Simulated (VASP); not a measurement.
# Mn3Si (Fm-3m) in VASP: single point with LDA

Aim: the single point of Mn3Si with LDA.

All numbers are computed with VASP 6.6.1; they aren't measurements. Logs are shortened: lines on timing, memory, paths and dates and some standing lists are left out, and cuts for length are marked.

## Step 1: The cell of the first run

It takes space group Fm-3m (No. 225, cubic). The conventional cell has a = 5.722 Å, b = 5.722 Å, c = 5.722 Å, α = 90.00°, β = 90.00°, γ = 90.00°. Within 3.3 Å of Mn (site symmetry m-3m) lie 8 Mn at 2.48 Å and 6 Si at 2.86 Å. Within 3.3 Å of Mn (site symmetry -43m) lie 10 Mn at 2.48 to 2.86 Å and 4 Si at 2.48 Å. Si (site symmetry m-3m) has 14 Mn at 2.48 to 2.86 Å within 3.3 Å.

## Step 2: Single point, LDA, collinear spin, ferromagnetic start

Contents of INCAR:

```
SYSTEM = Mn3Si
ALGO     = Normal         ! electronic algorithm
EDIFF    = 1E-6           ! SCF threshold, eV
ENCUT    = 500            ! plane-wave cutoff, eV
GGA      = CA             ! functional
GGA_COMPAT= .FALSE.      
ISIF     = 2              ! what is computed and relaxed
ISMEAR   = 0              ! smearing method
ISPIN    = 2              ! spin polarisation
LASPH    = .TRUE.         ! aspherical terms in the spheres
LCHARG   = .FALSE.        ! write CHGCAR
LMAXMIX  = 4              ! l up to which the mixer works
LORBIT   = 11             ! projections on sites
LREAL    = .FALSE.        ! projectors in reciprocal space
LWAVE    = .FALSE.        ! write WAVECAR
MAGMOM   = 3 1 1 0        ! initial moments
NBANDS   = 34             ! bands
NELM     = 200            ! most SCF steps
PREC     = Accurate       ! precision mode
SIGMA    = 0.05           ! smearing width, eV
```

Contents of KPOINTS:

```
k-points
0
G
  16 16 16
  0 0 0
```

Contents of POSCAR:

```
Mn3Si
1.0
    0.0000000000      2.8610000000      2.8610000000
    2.8610000000      0.0000000000      2.8610000000
    2.8610000000      2.8610000000      0.0000000000
Mn Si
3 1
Direct
    0.5000000000      0.5000000000      0.5000000000
    0.2500000000      0.2500000000      0.2500000000
    0.7500000000      0.7500000000      0.7500000000
    0.0000000000      0.0000000000      0.0000000000
```

Potentials or basis: VASP PAW LDA potentials, release 64 (Mn_pv, Si).

Run with:

```console
> cat potpaw_LDA.64/Mn_pv/POTCAR potpaw_LDA.64/Si/POTCAR > POTCAR
> mpirun -np 1 vasp_std > vasp.out
```

OUTCAR:

```text
SYSTEM = Mn3Si
   EDIFF = 1E-6
   ENCUT = 500
   GGA = CA
   ISIF = 2
   ISMEAR = 0
   ISPIN = 2
   LASPH = .TRUE.
   LORBIT = 11
   LREAL = .FALSE.
   NELM = 200
   PREC = Accurate

 ion  position               nearest neighbor table
   1  0.500  0.500  0.500-   2 2.48   2 2.48   2 2.48   3 2.48   3 2.48   3 2.48   3 2.48   2 2.48
                             4 2.86   4 2.86   4 2.86   4 2.86   4 2.86   4 2.86
   2  0.250  0.250  0.250-   4 2.48   4 2.48   4 2.48   1 2.48   1 2.48   1 2.48   4 2.48   1 2.48
                             3 2.86   3 2.86   3 2.86   3 2.86   3 2.86   3 2.86
   3  0.750  0.750  0.750-   1 2.48   1 2.48   1 2.48   4 2.48   4 2.48   4 2.48   4 2.48   1 2.48
                             2 2.86   2 2.86   2 2.86   2 2.86   2 2.86   2 2.86
   4  0.000  0.000  0.000-   3 2.48   3 2.48   3 2.48   2 2.48   2 2.48   2 2.48   3 2.48   2 2.48
                             1 2.86   1 2.86   1 2.86   1 2.86   1 2.86   1 2.86

  LATTYP: Found a face centered cubic cell.
 ALAT       =     5.7220000000

  Lattice vectors:

 A1 = (   0.0000000000,   2.8610000000,   2.8610000000)
 A2 = (   2.8610000000,   0.0000000000,   2.8610000000)
 A3 = (   2.8610000000,   2.8610000000,   0.0000000000)

Analysis of symmetry for initial positions (statically):
=====================================================================
 Subroutine PRICEL returns:
 Original cell was already a primitive cell.

 Routine SETGRP: Setting up the symmetry group for a
 face centered cubic supercell.

 Subroutine GETGRP returns: Found 48 space group operations
 (whereof 48 operations were pure point group operations)
 out of a pool of 48 trial point group operations.

The static configuration has the point symmetry O_h .

Analysis of symmetry for dynamics (positions and initial velocities):
=====================================================================
 Subroutine PRICEL returns:
 Original cell was already a primitive cell.

 Routine SETGRP: Setting up the symmetry group for a
 face centered cubic supercell.

 Subroutine GETGRP returns: Found 48 space group operations
 (whereof 48 operations were pure point group operations)
 out of a pool of 48 trial point group operations.

The dynamic configuration has the point symmetry O_h .

Analysis of structural, dynamic, and magnetic symmetry:
=====================================================================
 Subroutine PRICEL returns:
 Original cell was already a primitive cell.

 Routine SETGRP: Setting up the symmetry group for a
 face centered cubic supercell.

 Subroutine GETGRP returns: Found 48 space group operations
 (whereof 48 operations were pure point group operations)
 out of a pool of 48 trial point group operations.

The overall configuration has the point symmetry O_h .

 Subroutine INISYM returns: Found 48 space group operations
 (whereof 48 operations are pure point group operations),
 and found     1 'primitive' translations

----------------------------------------------------------------------------------------

                                     Primitive cell

  volume of cell :      46.8364

  direct lattice vectors                    reciprocal lattice vectors
     0.000000000  2.861000000  2.861000000    -0.174764069  0.174764069  0.174764069
     2.861000000  0.000000000  2.861000000     0.174764069 -0.174764069  0.174764069
     2.861000000  2.861000000  0.000000000     0.174764069  0.174764069 -0.174764069

  length of vectors
     4.046065002  4.046065002  4.046065002     0.302700246  0.302700246  0.302700246

  position of ions in fractional coordinates (direct lattice)
     0.500000000  0.500000000  0.500000000
     0.250000000  0.250000000  0.250000000
     0.750000000  0.750000000  0.750000000
     0.000000000  0.000000000  0.000000000

  ion indices of the primitive-cell ions
   primitive index   ion index
                 1           1
                 2           2
                 3           3
                 4           4

----------------------------------------------------------------------------------------

 KPOINTS: k-points

Automatic generation of k-mesh.
 Grid dimensions read from file:
 generate k-points for:   16   16   16

 Generating k-lattice:

  Cartesian coordinates                     Fractional coordinates (reciprocal lattice)
    -0.010922754  0.010922754  0.010922754     0.062500000  0.000000000  0.000000000
     0.010922754 -0.010922754  0.010922754     0.000000000  0.062500000  0.000000000
     0.010922754  0.010922754 -0.010922754     0.000000000  0.000000000  0.062500000

  Length of vectors
     0.018918765  0.018918765  0.018918765

  Shift w.r.t. Gamma in fractional coordinates (k-lattice)
     0.000000000  0.000000000  0.000000000

 Subroutine IBZKPT returns following result:
 ===========================================

 Found    145 irreducible k-points:

 Following reciprocal coordinates:
            Coordinates               Weight
  0.000000  0.000000  0.000000      1.000000
  0.062500  0.000000  0.000000      8.000000
  0.125000  0.000000  0.000000      8.000000
  0.187500  0.000000  0.000000      8.000000
  0.250000  0.000000  0.000000      8.000000
  0.312500  0.000000  0.000000      8.000000
[... 16 lines left out ...]
 -0.125000  0.062500  0.000000     24.000000
 -0.062500  0.062500  0.000000     12.000000
 [... further k-points ...]
   k-points           NKPTS =    145   k-points in BZ     NKDIM =    145   number of bands    NBANDS=     34
   number of dos      NEDOS =    301   number of ions     NIONS =      4
   total plane-waves  NPLWV =  27000
   dimension x,y,z NGX =    30 NGY =   30 NGZ =   30
   dimension x,y,z NGXF=    60 NGYF=   60 NGZF=   60
   ions per type =               3   1
   NGX,Y,Z   is equivalent  to a cutoff of  12.33, 12.33, 12.33 a.u.
   NGXF,Y,Z  is equivalent  to a cutoff of  24.65, 24.65, 24.65 a.u.
 SYSTEM =  Mn3Si
   PREC   = accura    normal or accurate (medium, high low for compatibility)
   ISTART =      0    job   : 0-new  1-cont  2-samecut
   ICHARG =      2    charge: 1-file 2-atom 10-const
   ISPIN  =      2    spin polarized calculation?
   LNONCOLLINEAR =      F non collinear calculations
   LSORBIT =      F    spin-orbit coupling
   LASPH  =      T    aspherical Exc in radial PAW
   ENCUT  =  500.0 eV  36.75 Ry    6.06 a.u.   7.38  7.38  7.38*2*pi/ulx,y,z
   NELM   =    200;   NELMIN=  2; NELMDL= -5     # of ELM steps
   EDIFF  = 0.1E-05   stopping-criterion for ELM
   LREAL  =      F    real-space projection
   EDIFFG = 0.1E-04   stopping-criterion for IOM
   NSW    =      0    number of steps for IOM
   IBRION =     -1    ionic relax: 0-MD 1-quasi-New 2-CG
   NFREE  =      0    steps in history (QN), initial steepest desc. (CG)
   ISIF   =      2    stress and relaxation
   ISYM   =      2    0-nonsym 1-usesym 2-fastsym
   POTIM  = 0.5000    time-step for ionic-motion
   TEBEG  =    0.0;   TEEND  =   0.0 temperature during run
   PSTRESS=    0.0 pullay stress
   NELECT =      43.0000    total number of electrons
   NUPDOWN=      -1.0000    fix difference up-down
   EMIN   =  10.00;   EMAX   =-10.00  energy-range for DOS
   EFERMI =   0.00;   METHOD = LEGACY
   ISMEAR =     0;   SIGMA  =   0.05  broadening in eV -4-tet -1-fermi 0-gaus
   EFERMI_NEDOS =   21; number of points for ismear=-14 and -15
   IALGO  =     38    algorithm
   IMIX   =      4    mixing-type and parameters
     AMIX     =   0.40;   BMIX     =  1.00
     AMIX_MAG =   1.60;   BMIX_MAG =  1.00
  volume/ion in A,a.u.               =      11.71        79.02
  Fermi-wavevector in a.u.,A,eV,Ry     =   1.591121  3.006782 34.445395  2.531665
  Thomas-Fermi vector in A             =   2.689710
   LORBIT       =     11    0 simple, 1 ext, 2 COOP (PROOUT), +10 PAW based schemes
   GGA     = CA    functional components
   LHFCALC =     F    Hartree Fock is set to
   AEXX    =    0.0000 exact exchange contribution
   IVDW    =     0    specifies the selected vdW correction
   LEPSILON=     F    determine dielectric tensor
   LRPA    =     F    only Hartree local field effects (RPA)
 spin polarized calculation
 Gauss-broadening in eV      SIGMA  =   0.05
  energy-cutoff  :      500.00
  volume of cell :       46.84
 maximum number of plane-waves:      1243
 NGX is ok and might be reduce to    30

 number of electron      43.0000044 magnetization       1.0568909

 Free energy of the ion-electron system (eV)
  ---------------------------------------------------
  ext. energy  EPLUGINS =         0.00000000
  ---------------------------------------------------
  free energy    TOTEN  =       -37.23850260 eV

  energy without entropy =      -37.23300983  energy(sigma->0) =      -37.23575621

 E-fermi :  10.0595     XC(G=0): -13.3967

 val. band max:       10.0581122940   @ k =  -0.0625   0.0625   0.0000
 cond. band min:      10.0612468204   @ k =  -0.1875   0.1250   0.0000
 fundamental gap:      0.0031345264
 Fermi energy:        10.0595378123

 spin component 1

 k-point     1 :       0.0000    0.0000    0.0000
  band No.  band energies     occupation
      1     -38.6096      1.00000
      2     -38.6096      1.00000
      3     -38.6096      1.00000
      4     -36.9710      1.00000
      5     -36.9710      1.00000
      6     -36.9710      1.00000
[... 25 lines left out ...]
     32      16.1274      0.00000
     33      19.6009      0.00000

 k-point     2 :       0.0625    0.0000    0.0000
  band No.  band energies     occupation
      1     -38.6098      1.00000
      2     -38.6098      1.00000
      3     -38.6096      1.00000
      4     -36.9699      1.00000
      5     -36.9699      1.00000
      6     -36.9692      1.00000
[... 25 lines left out ...]
     32      16.1505      0.00000
     33      19.4834      0.00000
[... 754 lines left out ...]
     32      16.5156      0.00000
     33      18.6168      0.00000

 k-point    24 :      -0.0625    0.0625    0.0000
  band No.  band energies     occupation
      1     -38.6106      1.00000
      2     -38.6100      1.00000
      3     -38.6094      1.00000
      4     -36.9700      1.00000
      5     -36.9674      1.00000
      6     -36.9656      1.00000
[... 25 lines left out ...]
     32      16.3448      0.00000
     33      18.9584      0.00000

 [... further k-points ...]

 spin component 2

 k-point     1 :       0.0000    0.0000    0.0000
  band No.  band energies     occupation
      1     -37.6001      1.00000
      2     -37.6001      1.00000
      3     -37.6001      1.00000
      4     -37.5364      1.00000
      5     -37.5364      1.00000
      6     -37.5364      1.00000
[... 25 lines left out ...]
     32      16.6230      0.00000
     33      19.7562      0.00000

 k-point     2 :       0.0625    0.0000    0.0000
  band No.  band energies     occupation
      1     -37.6010      1.00000
      2     -37.5998      1.00000
      3     -37.5998      1.00000
      4     -37.5370      1.00000
      5     -37.5370      1.00000
      6     -37.5354      1.00000
[... 25 lines left out ...]
     32      16.6086      0.00000
     33      19.6424      0.00000
[... 754 lines left out ...]
     32      16.8752      0.00000
     33      18.7169      0.00000

 k-point    24 :      -0.0625    0.0625    0.0000
  band No.  band energies     occupation
      1     -37.6041      1.00000
      2     -37.6000      1.00000
      3     -37.5967      1.00000
      4     -37.5404      1.00000
      5     -37.5363      1.00000
      6     -37.5337      1.00000
[... 25 lines left out ...]
     32      16.7851      0.00000
     33      19.0866      0.00000

 [... further k-points ...]

 [bands above 33 left out]

------------------------ aborting loop because EDIFF is reached ----------------------------------------

  FORCE on cell =-STRESS in cart. coord.  units (eV):
  Direction    XX          YY          ZZ          XY          YZ          ZX
  --------------------------------------------------------------------------------------
  -------------------------------------------------------------------------------------
  Total       -6.9907607     -6.9907607     -6.9907607      0.0000000     -0.0000000      0.0000000
  in kB     -239.1395733   -239.1395733   -239.1395733      0.0000000     -0.0000000      0.0000000
  external PRESSURE =    -239.1395733 kB  Pullay stress =       0.0000000 kB

 VOLUME and BASIS-vectors are now :
 -----------------------------------------------------------------------------
  energy-cutoff  :      500.00
  volume of cell :       46.84
      direct lattice vectors                 reciprocal lattice vectors
     0.000000000  2.861000000  2.861000000    -0.174764069  0.174764069  0.174764069
     2.861000000  0.000000000  2.861000000     0.174764069 -0.174764069  0.174764069
     2.861000000  2.861000000  0.000000000     0.174764069  0.174764069 -0.174764069

 POSITION                                       TOTAL-FORCE (eV/Angst)
 -----------------------------------------------------------------------------------
      2.86100      2.86100      2.86100        -0.000000     -0.000000      0.000000
      1.43050      1.43050      1.43050         0.000000      0.000000      0.000000
      4.29150      4.29150      4.29150        -0.000000     -0.000000     -0.000000
      0.00000      0.00000      0.00000        -0.000000     -0.000000      0.000000
 -----------------------------------------------------------------------------------
    total drift:                                0.000000     -0.000000      0.000000

  FREE ENERGIE OF THE ION-ELECTRON SYSTEM (eV)
  ---------------------------------------------------
  free  energy   TOTEN  =       -37.2385026043 eV

  energy  without entropy=      -37.2330098255  energy(sigma->0) =      -37.23575621

 total charge

# of ion       s       p       d       tot
------------------------------------------
    1        0.375   6.346   5.101  11.822
    2        0.335   6.345   5.242  11.922
    3        0.335   6.345   5.242  11.922
    4        0.726   0.891   0.000   1.617
--------------------------------------------------
tot          1.772  19.927  15.586  37.284

 magnetization (x)

# of ion       s       p       d       tot
------------------------------------------
    1        0.019   0.020   2.284   2.323
    2       -0.005  -0.011  -0.655  -0.670
    3       -0.005  -0.011  -0.655  -0.670
    4        0.019   0.017   0.000   0.037
--------------------------------------------------
tot          0.029   0.016   0.975   1.019
```

It took 16 min on 1 thread of Intel Xeon 8259CL, shared host; peak memory 0.38 GiB.

Results:

```yaml
Free_energy: -37.2385 eV
Pressure: -23.9 GPa
Net_moment: 1.06 μB per cell
Site_moments: Mn +2.32, -0.67 (each value once); Si +0.04 μB
Valence_electrons_inside_the_program's_atomic_spheres: Mn 11.82, 11.92 (each value once); Si 1.62
```

Caveat: the cell stands under tension.
